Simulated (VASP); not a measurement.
# CdRh3 (P1) in VASP: notebook

The runs below take CdRh3 through single point, with PBE.

Program: VASP 6.6.1. These are calculated values, not measurements. Logs are shortened: lines on timing, memory, paths and dates and some standing lists are left out, and cuts for length are marked.

## Step 1: The cell of the first run

The typed cell holds 8 atoms: a = 4.660 Å, b = 5.159 Å, c = 5.158 Å, α = 86.49°, β = 116.84°, γ = 63.20°.

## Step 2: Single point, PBE

INCAR

```
  PREC = Accurate
  ENCUT = 400
  EDIFF = 1E-6
  ISMEAR = -1
  SIGMA = 0.05
  LREAL = F
  LASPH = T
  NELM = 120
  ALGO = Normal
  ISIF = 2
  LWAVE = F
  LCHARG = F
  GGA = PE
  NBANDS = 67
  GGA_COMPAT = F
```

KPOINTS

```
Automatic mesh
0
Gamma
  3 3 3
```

POSCAR

```
CdRh3
1.0
   -0.0008980000      0.0022200000      4.6595240000
    3.7576500000     -2.6592640000      2.3277720000
    3.7569820000      2.6570540000     -2.3292200000
Rh Cd
6 2
Direct
    0.4386322281      1.0453717092      0.4463667616
    0.0170736728      0.9365019559      0.5094676412
    0.5176742897      0.5028017464      1.0318598517
    0.9824453480      0.5184858806      0.9961633478
    0.5380734626      0.4830325496      0.5422612965
    1.0104756533      0.4696738774      0.4967432268
    0.5270503001      0.9854678331      0.0121589851
    0.9963720330      1.0091549192      0.9827791988
```

Potentials or basis: VASP PAW PBE potentials, release 64 (Rh_pv, Cd).

Started as:

```sh
cat potpaw_PBE.64/Rh_pv/POTCAR potpaw_PBE.64/Cd/POTCAR > POTCAR
mpirun -np 1 vasp_std > vasp.out
```

OUTCAR:

```text
PREC = Accurate
   ENCUT = 400
   EDIFF = 1E-6
   ISMEAR = -1
   LREAL = F
   LASPH = T
   NELM = 120
   ISIF = 2
   GGA = PE

 ion  position               nearest neighbor table
   1  0.439  0.045  0.446-   6 2.33   2 2.35   2 2.41   8 2.44   4 2.46   7 2.47   5 2.54   5 2.70
                             8 2.73   7 2.73   6 2.85   4 2.86   3 3.24   3 3.34
   2  0.017  0.937  0.509-   1 2.35   1 2.41   5 2.42   6 2.43   7 2.44   8 2.53   3 2.57   8 2.67
                             6 2.73   7 2.74   5 2.77   3 2.80   4 3.32
   3  0.518  0.503  0.032-   4 2.29   4 2.38   6 2.38   7 2.51   8 2.54   2 2.57   5 2.58   5 2.58
                             8 2.64   7 2.66   6 2.79   2 2.80   1 3.24   1 3.34
   4  0.982  0.518  0.996-   3 2.29   3 2.38   5 2.41   7 2.43   1 2.46   6 2.52   8 2.56   8 2.60
                             6 2.66   7 2.74   5 2.76   1 2.86   2 3.32
   5  0.538  0.483  0.542-   6 2.29   6 2.40   4 2.41   2 2.42   8 2.43   1 2.54   3 2.58   3 2.58
                             1 2.70   4 2.76   2 2.77   8 2.89   7 3.45   7 3.49
   6  0.010  0.470  0.497-   5 2.29   1 2.33   3 2.38   5 2.40   2 2.43   4 2.52   4 2.66   7 2.66
                             7 2.66   2 2.73   3 2.79   1 2.85   8 3.39   8 3.47
   7  0.527  0.985  0.012-   8 2.31   8 2.35   4 2.43   2 2.44   1 2.47   3 2.51   3 2.66   6 2.66
                             6 2.66   1 2.73   2 2.74   4 2.74   5 3.45   5 3.49
   8  0.996  0.009  0.983-   7 2.31   7 2.35   5 2.43   1 2.44   2 2.53   3 2.54   4 2.56   4 2.60
                             3 2.64   2 2.67   1 2.73   5 2.89   6 3.39   6 3.47

  LATTYP: Found a triclinic cell.
 ALAT       =     5.1585096641
 B/A-ratio  =     2.3202714708
 C/A-ratio  =     1.0310223649
 COS(alpha) =     0.0003721020
 COS(beta)  =     0.5155126573
 COS(gamma) =     0.8087987836

  Lattice vectors:

 A1 = (  -3.7560840000,  -2.6592740000,  -2.3303040000)
 A2 = (  -7.5128360000,  -0.0022300000,  -9.3176000000)
 A3 = (   0.0015660000,  -5.3185380000,  -0.0025320000)

Analysis of symmetry for initial positions (statically):
=====================================================================
 Subroutine PRICEL returns:
 Original cell was already a primitive cell.

 Routine SETGRP: Setting up the symmetry group for a
 triclinic supercell.

 Subroutine GETGRP returns: Found  1 space group operations
 (whereof  1 operations were pure point group operations)
 out of a pool of  2 trial point group operations.

The static configuration has the point symmetry C_1 .

Analysis of symmetry for dynamics (positions and initial velocities):
=====================================================================
 Subroutine PRICEL returns:
 Original cell was already a primitive cell.

 Routine SETGRP: Setting up the symmetry group for a
 triclinic supercell.

 Subroutine GETGRP returns: Found  1 space group operations
 (whereof  1 operations were pure point group operations)
 out of a pool of  2 trial point group operations.

The dynamic configuration has the point symmetry C_1 .

 Subroutine INISYM returns: Found  1 space group operations
 (whereof  1 operations are pure point group operations),
 and found     1 'primitive' translations

----------------------------------------------------------------------------------------

                                     Primitive cell

  volume of cell :      93.1132

  direct lattice vectors                    reciprocal lattice vectors
    -0.000898000  0.002220000  4.659524000     0.000096603  0.187919495  0.214524682
     3.757650000 -2.659264000  2.327772000     0.133018453 -0.187982484  0.000115199
     3.756982000  2.657054000 -2.329220000     0.133129010  0.188060825 -0.000063943

  length of vectors
     4.659524615  5.158501820  5.157529982     0.285192190  0.230285337  0.230413132

  position of ions in fractional coordinates (direct lattice)
     0.438632228  0.045371709  0.446366762
     0.017073673  0.936501956  0.509467641
     0.517674290  0.502801746  0.031859852
     0.982445348  0.518485881  0.996163348
     0.538073463  0.483032550  0.542261297
     0.010475653  0.469673877  0.496743227
     0.527050300  0.985467833  0.012158985
     0.996372033  0.009154919  0.982779199

  ion indices of the primitive-cell ions
   primitive index   ion index
                 1           1
                 2           2
                 3           3
                 4           4
                 5           5
                 6           6
                 7           7
                 8           8

----------------------------------------------------------------------------------------

 KPOINTS: Automatic mesh

Automatic generation of k-mesh.
 Grid dimensions read from file:
 generate k-points for:    3    3    3

 Generating k-lattice:

  Cartesian coordinates                     Fractional coordinates (reciprocal lattice)
     0.000032201  0.062639832  0.071508227     0.333333333 -0.000000000  0.000000000
     0.044339484 -0.062660828  0.000038400     0.000000000  0.333333333  0.000000000
     0.044376337  0.062686942 -0.000021314    -0.000000000  0.000000000  0.333333333

  Length of vectors
     0.095064063  0.076761779  0.076804377

  Shift w.r.t. Gamma in fractional coordinates (k-lattice)
     0.000000000  0.000000000  0.000000000

 Subroutine IBZKPT returns following result:
 ===========================================

 Found     14 irreducible k-points:

 Following reciprocal coordinates:
            Coordinates               Weight
  0.000000  0.000000  0.000000      1.000000
  0.333333  0.000000 -0.000000      2.000000
  0.000000  0.333333  0.000000      2.000000
  0.333333  0.333333  0.000000      2.000000
 -0.333333  0.333333  0.000000      2.000000
 -0.000000  0.000000  0.333333      2.000000
  0.333333  0.000000  0.333333      2.000000
 -0.333333  0.000000  0.333333      2.000000
 -0.000000  0.333333  0.333333      2.000000
  0.333333  0.333333  0.333333      2.000000
 -0.333333  0.333333  0.333333      2.000000
  0.000000 -0.333333  0.333333      2.000000
  0.333333 -0.333333  0.333333      2.000000
 -0.333333 -0.333333  0.333333      2.000000
   k-points           NKPTS =     14   k-points in BZ     NKDIM =     14   number of bands    NBANDS=     67
   number of dos      NEDOS =    301   number of ions     NIONS =      8
   total plane-waves  NPLWV =  38880
   dimension x,y,z NGX =    30 NGY =   36 NGZ =   36
   dimension x,y,z NGXF=    60 NGYF=   72 NGZF=   72
   ions per type =               6   2
   NGX,Y,Z   is equivalent  to a cutoff of  10.70, 11.60, 11.60 a.u.
   NGXF,Y,Z  is equivalent  to a cutoff of  21.41, 23.20, 23.21 a.u.
 SYSTEM =  unknown system
   PREC   = accura    normal or accurate (medium, high low for compatibility)
   ISTART =      0    job   : 0-new  1-cont  2-samecut
   ICHARG =      2    charge: 1-file 2-atom 10-const
   ISPIN  =      1    spin polarized calculation?
   LNONCOLLINEAR =      F non collinear calculations
   LSORBIT =      F    spin-orbit coupling
   LASPH  =      T    aspherical Exc in radial PAW
   ENCUT  =  400.0 eV  29.40 Ry    5.42 a.u.   7.60  8.41  8.41*2*pi/ulx,y,z
   NELM   =    120;   NELMIN=  2; NELMDL= -5     # of ELM steps
   EDIFF  = 0.1E-05   stopping-criterion for ELM
   LREAL  =      F    real-space projection
   EDIFFG = 0.1E-04   stopping-criterion for IOM
   NSW    =      0    number of steps for IOM
   IBRION =     -1    ionic relax: 0-MD 1-quasi-New 2-CG
   NFREE  =      0    steps in history (QN), initial steepest desc. (CG)
   ISIF   =      2    stress and relaxation
   ISYM   =      2    0-nonsym 1-usesym 2-fastsym
   POTIM  = 0.5000    time-step for ionic-motion
   TEBEG  =    0.0;   TEEND  =   0.0 temperature during run
   PSTRESS=    0.0 pullay stress
   NELECT =     114.0000    total number of electrons
   NUPDOWN=      -1.0000    fix difference up-down
   EMIN   =  10.00;   EMAX   =-10.00  energy-range for DOS
   EFERMI =   0.00;   METHOD = LEGACY
   ISMEAR =    -1;   SIGMA  =   0.05  broadening in eV -4-tet -1-fermi 0-gaus
   EFERMI_NEDOS =   21; number of points for ismear=-14 and -15
   IALGO  =     38    algorithm
   IMIX   =      4    mixing-type and parameters
     AMIX     =   0.40;   BMIX     =  1.00
     AMIX_MAG =   1.60;   BMIX_MAG =  1.00
  volume/ion in A,a.u.               =      11.64        78.54
  Fermi-wavevector in a.u.,A,eV,Ry     =   1.751349  3.309569 41.732098  3.067223
  Thomas-Fermi vector in A             =   2.821891
   LORBIT       =      0    0 simple, 1 ext, 2 COOP (PROOUT), +10 PAW based schemes
   GGA     = PE    functional components
   LHFCALC =     F    Hartree Fock is set to
   AEXX    =    0.0000 exact exchange contribution
   IVDW    =     0    specifies the selected vdW correction
   LEPSILON=     F    determine dielectric tensor
   LRPA    =     F    only Hartree local field effects (RPA)
 non-spin polarized calculation
  energy-cutoff  :      400.00
  volume of cell :       93.11
 maximum number of plane-waves:      1719
 NGX is ok and might be reduce to    30
   NGX = 15   NGY = 17   NGZ = 17

 number of electron     113.9999998 magnetization

 Free energy of the ion-electron system (eV)
  ---------------------------------------------------
  ext. energy  EPLUGINS =         0.00000000
  ---------------------------------------------------
  free energy    TOTEN  =       -32.99938949 eV

  energy without entropy =      -32.93298988  energy(sigma->0) =      -32.96618969

 E-fermi :  13.2485     XC(G=0): -14.9749

 val. band max:       13.2433354088   @ k =   0.3333   0.3333   0.0000
 cond. band min:      13.2948383125   @ k =   0.3333   0.0000  -0.0000
 fundamental gap:      0.0515029037
 Fermi energy:        13.2485213322

 k-point     1 :       0.0000    0.0000    0.0000
  band No.  band energies     occupation
      1     -34.9653      2.00000
      2     -34.5958      2.00000
      3     -34.4334      2.00000
      4     -34.3632      2.00000
      5     -34.0455      2.00000
      6     -33.6089      2.00000
[... 59 lines left out ...]
     66      17.1672      0.00000
     67      19.9435      0.00000
[... 908 lines left out ...]
     66      20.4528      0.00000
     67      22.2191      0.00000

------------------------ aborting loop because EDIFF is reached ----------------------------------------

  FORCE on cell =-STRESS in cart. coord.  units (eV):
  Direction    XX          YY          ZZ          XY          YZ          ZX
  --------------------------------------------------------------------------------------
  -------------------------------------------------------------------------------------
  Total       64.5827962     54.9056738     97.2995080     -1.0296493      3.4960945     -0.6591461
  in kB     1111.2609101    944.7489514   1674.2096365    -17.7169328     60.1564725    -11.3417708
  external PRESSURE =    1243.4064993 kB  Pullay stress =       0.0000000 kB

 VOLUME and BASIS-vectors are now :
 -----------------------------------------------------------------------------
  energy-cutoff  :      400.00
  volume of cell :       93.11
      direct lattice vectors                 reciprocal lattice vectors
    -0.000898000  0.002220000  4.659524000     0.000096603  0.187919495  0.214524682
     3.757650000 -2.659264000  2.327772000     0.133018453 -0.187982484  0.000115199
     3.756982000  2.657054000 -2.329220000     0.133129010  0.188060825 -0.000063943

 POSITION                                       TOTAL-FORCE (eV/Angst)
 -----------------------------------------------------------------------------------
      1.84709      1.06634      1.10975         0.701487      4.125697      0.204330
      5.43309     -1.13668      1.07286         2.819333     -0.378219      2.044199
      2.00859     -1.25128      3.50832        -2.075400      1.466495     -2.552228
      5.68997      1.27025      3.46436        -1.571910     -0.639944      3.151741
      3.85185      0.15750      2.36851        -1.424788     -2.560387     -1.122512
      3.63112      0.07091     -0.01492         2.355995      0.633476     -0.173766
      3.74825     -2.58714      4.72143        -0.178580     -3.371201     -0.880726
      3.72579      2.58916      2.37482        -0.626137      0.724083     -0.671038
 -----------------------------------------------------------------------------------
    total drift:                               -0.000405      0.000153      0.000896

  FREE ENERGIE OF THE ION-ELECTRON SYSTEM (eV)
  ---------------------------------------------------
  free  energy   TOTEN  =       -32.9993894926 eV

  energy  without entropy=      -32.9329898843  energy(sigma->0) =      -32.96618969
```

Run time: 1.7 min. Hardware: 1 thread of Intel Xeon (Emerald Rapids), shared host; peak memory 0.2 GiB.

Results:

- Free energy: -32.9994 eV
- Pressure: 124.3 GPa
- Largest force: 4.190 eV/Å
- Band gap on the k mesh: zero (bands 57 and 58 overlap by 0.83 eV)

Forces on the atoms (eV/Å):
```
Rh   0.701  4.126  0.204
Rh   2.819 -0.378  2.044
Rh  -2.075  1.466 -2.552
Rh  -1.572 -0.640  3.152
Rh  -1.425 -2.560 -1.123
Rh   2.356  0.633 -0.174
Cd  -0.179 -3.371 -0.881
Cd  -0.626  0.724 -0.671
```

Stress tensor (GPa, compression positive):
```
111.13  -1.77  -1.13
 -1.77  94.47   6.02
 -1.13   6.02 167.42
```

Levels at points of the mesh, in eV from the Fermi level:
```
           k point  band 55  band 56  band 57  band 58  band 59  band 60
(0.00, 0.00, 0.00)     0.24     0.55     0.69     0.81     1.09     1.17
```

Caveat: the k points lie up to 0.53 Å⁻¹ apart, too coarse for converged energies and pressures of a metal; forces of over 1 eV/Å act on the atoms, so gaps and moduli don't describe the material at rest.

## Step 3: Single point, PBE

This run uses another cell than the first one, of 17.65 Å³/atom.

INCAR

```
SYSTEM = CdRh3
ALGO = Normal ; EDIFF = 1E-6
ENCUT = 400 ; GGA = PE
GGA_COMPAT = .FALSE. ; ISIF = 2
ISMEAR = -1 ; LASPH = .TRUE.
LCHARG = .FALSE. ; LREAL = .FALSE.
LWAVE = .FALSE. ; NBANDS = 67
NELM = 120 ; PREC = Accurate
SIGMA = 0.05
```

KPOINTS

```
k-points
0
G
  3 3 3
  0 0 0
```

POSCAR

```
CdRh3
1.0
   -0.0010320000      0.0025510000      5.3528720000
    4.3167970000     -3.0549690000      2.6741500000
    4.3160300000      3.0524290000     -2.6758130000
Rh Cd
6 2
Direct
    0.4661964829      1.0199293344      0.4693403947
    0.0165147212      0.9619936076      0.5151138717
    0.4966101879      0.5075924839      1.0130510654
    0.9863419194      0.5285419370      0.9939795731
    0.5193288734      0.4936194398      0.5265014447
    0.9998932761      0.4767888038      0.4956581423
    0.5171148333      0.9680481638      0.0153484228
    1.0065307757      0.9794457632      0.9843514080
```

Potentials or basis: VASP PAW PBE potentials, release 64 (Rh_pv, Cd).

Started as:

```sh
cat potpaw_PBE.64/Rh_pv/POTCAR potpaw_PBE.64/Cd/POTCAR > POTCAR
mpirun -np 1 vasp_std > vasp.out
```

Wall time 2.2 min (1 thread of Intel Xeon (Emerald Rapids), shared host); peak memory 0.25 GiB.

It converged, with:

```
Free energy            : -42.1011 eV
Pressure               : -14.7 GPa
Largest force          : 1.506 eV/Å
Band gap on the k mesh : zero (bands 57 and 58 overlap by 0.57 eV)
```

Forces in eV/Å, atoms in the order of the input:
```
Rh   0.550 -0.176 -0.239
Rh  -0.320  0.253  0.442
Rh  -0.596  0.684  0.336
Rh  -1.277  0.649 -0.466
Rh   0.132 -0.171 -0.369
Rh  -0.123 -0.080  0.355
Cd   0.621 -0.641  0.629
Cd   1.013 -0.518 -0.689
```

Stress tensor (GPa, compression positive):
```
-18.60  -1.13  -0.25
 -1.13 -20.68   0.27
 -0.25   0.27  -4.79
```

Levels at points of the mesh, in eV from the Fermi level:
| k point | band 55 | band 56 | band 57 | band 58 | band 59 | band 60 |
| --- | --- | --- | --- | --- | --- | --- |
| (0.00, 0.00, 0.00) | 0.32 | 0.41 | 0.46 | 0.53 | 0.65 | 0.70 |

Caveat: the k points lie up to 0.46 Å⁻¹ apart, too coarse for converged energies and pressures of a metal; forces of over 1 eV/Å act on the atoms, so gaps and moduli don't describe the material at rest.

## Step 4: Single point, PBE

This run uses another cell than the first one, of 18.05 Å³/atom.

INCAR

```
SYSTEM = CdRh3
ALGO = Normal
EDIFF = 1E-6
ENCUT = 400
GGA = PE
GGA_COMPAT = .FALSE.
ISIF = 2
ISMEAR = -1
LASPH = .TRUE.
LCHARG = .TRUE.
LELF = .TRUE.
LREAL = .FALSE.
LVHAR = .TRUE.
LWAVE = .FALSE.
NBANDS = 67
NELM = 120
PREC = Accurate
SIGMA = 0.05
```

KPOINTS is that of step 3.

POSCAR

```
CdRh3
1.0
   -0.0010400000      0.0025700000      5.3931140000
    4.3492500000     -3.0779350000      2.6942540000
    4.3484770000      3.0753770000     -2.6959290000
Rh Cd
6 2
Direct
    0.4471152500      1.0313385587      0.4608521038
    0.0225156069      0.9433406301      0.5080558505
    0.5479027031      0.4591305827      1.0581840796
    0.9893862948      0.5068588305      0.9753070312
    0.5133442562      0.5023896785      0.5152062593
    1.0441609448      0.4679097529      0.5278235195
    0.5102378863      1.0227321451     -0.0005073350
    0.9741012318      1.0288103813      0.9788787004
```

Started as:

```sh
cat potpaw_PBE.64/Rh_pv/POTCAR potpaw_PBE.64/Cd/POTCAR > POTCAR
mpirun -np 1 vasp_std > vasp.out
```

Wall time 2.1 min (1 thread of Intel Xeon (Emerald Rapids), shared host); peak memory 0.25 GiB.

The run converged. Its results:

- Free energy: -41.9347 eV
- Pressure: -16.3 GPa
- Largest force: 1.789 eV/Å
- Band gap on the k mesh: zero (bands 57 and 58 overlap by 0.49 eV)

Forces in eV/Å, atoms in the order of the input:
```
Rh   0.421  0.053  0.211
Rh   0.196  0.481  0.303
Rh   0.931 -0.084  0.196
Rh   0.056 -0.432 -0.008
Rh  -0.083 -0.484  0.065
Rh   0.000 -0.466 -0.457
Cd  -0.827  0.631 -1.455
Cd  -0.693  0.302  1.145
```

Stress tensor (GPa, compression positive):
```
-19.92  -0.54  -0.02
 -0.54 -20.31   0.09
 -0.02   0.09  -8.67
```

Levels at points of the mesh, in eV from the Fermi level:
| k point | band 53 | band 54 | band 55 | band 56 | band 57 | band 58 | band 59 | band 60 | band 61 | band 62 |
| --- | --- | --- | --- | --- | --- | --- | --- | --- | --- | --- |
| (0.00, 0.00, 0.00) | -0.06 | 0.15 | 0.17 | 0.34 | 0.38 | 0.48 | 0.54 | 0.73 | 0.78 | 0.98 |

Caveat: the k points lie up to 0.46 Å⁻¹ apart; forces of over 1 eV/Å act on the atoms, so gaps and moduli don't describe the material at rest.

## Step 5: The runs side by side

```csv
cell,gap on the mesh (eV),pressure (GPa),largest force (eV/Å)
"a = 4.660, b = 5.159, c = 5.158 Å, angles 86.5, 116.8, 63.2°, 8 atoms, atomic positions A",none,124.3,4.19
"a = 5.353, b = 5.926, c = 5.925 Å, angles 86.5, 116.8, 63.2°, 8 atoms, atomic positions B",none,-14.7,1.51
"a = 5.393, b = 5.971, c = 5.970 Å, angles 86.5, 116.8, 63.2°, 8 atoms, atomic positions C",none,-16.3,1.79
```

Alike in all rows: task single point; level PBE; potentials or basis VASP PAW PBE potentials, release 64 (Rh_pv, Cd); no spin polarisation; k mesh 3 × 3 × 3; cutoff (eV) 400; smearing fermi-dirac 0.05 eV.

Caveats: all runs use coarse meshes; forces of over 1 eV/Å act on the atoms, so gaps and moduli don't describe the material at rest.

Absolute energies hang on the potentials; compare differences alone.

The gap in the log of VASP goes by the Fermi energy; the results here count the filled bands.